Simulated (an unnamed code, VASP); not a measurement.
# Two plane-wave programs on InAg9Te8Se2

```
Se Ag In Te
1.0
     2.96765    3.00219    5.75159
    -3.01855   -2.98626    5.76907
     8.86523   -5.88313    2.83402
Se Ag In Te
2 9 1 8
Direct
  0.79226 0.28305 0.79888
  0.30715 0.81556 0.80040
  0.19579 0.00213 0.61257
  0.09417 0.51115 0.80108
  0.00767 0.00167 0.99021
  0.40322 0.99660 0.20011
  0.31084 0.49450 0.38542
  0.80254 0.99665 0.40096
  0.69308 0.49598 0.61294
  0.50701 0.49573 0.98465
  0.89681 0.49628 0.21458
  0.59492 0.00263 0.80049
  0.94106 0.75393 0.59554
  0.73677 0.75332 0.00316
  0.19246 0.71077 0.18344
  0.08673 0.20446 0.40961
  0.57642 0.71805 0.41553
  0.42575 0.28307 0.59375
  0.22347 0.27966 0.00769
  0.69776 0.21033 0.19398
```

Alike in both runs: task single point; functional PBE; k mesh 5 × 5 × 3; occupations gaussian, width 0.1 eV; no spin polarisation.

```csv
,VASP,unnamed code
version,VASP 6.6.1,unnamed code
potentials or method,"VASP PAW PBE potentials, release 64 (Se, Ag, In_d, Te)","scalar-relativistic, plane waves, PAW"
plane-wave cutoff (eV),500,420
valence electrons in the cell,172,344
```

|  | VASP | unnamed code | unnamed code less VASP |
| --- | --- | --- | --- |
| gap on the k mesh at the Fermi level (eV) | none | none | - |
| pressure (GPa) | 0.0 | 0.0 | +0.05 |
| traceless stress, the component that is largest in VASP (GPa) | 0.30 | 0.30 | 0.000 |
| rms of the force components (eV/Å) | 0.052 | 0.052 | -0.0003 |

Atom by atom the forces differ by 0.003 eV/Å (rms over components). A gap of «none» marks a metal or a gap that the smearing closes. With one functional, cell and mesh, what is left measures potentials, basis and numerics. VASP's potentials hold 172 valence electrons a cell and the unnamed code's 344, so a difference there can come from the potentials and not from the codes.

Spin-orbit coupling is off throughout.

How long it took:

- unnamed code: 248 s of wall time on 4 threads of an Arm Neoverse V1, started by `dft run input.yaml --threads 4 --pin off --max-ram 9216MiB --backend cpu --events-out ev --progress --plain --runs-dir out`.

Each run was timed once on a shared host, so it is rough. A run may also have computed things that aren't shown. The unnamed code was a development build. These times show the scale of the cost.
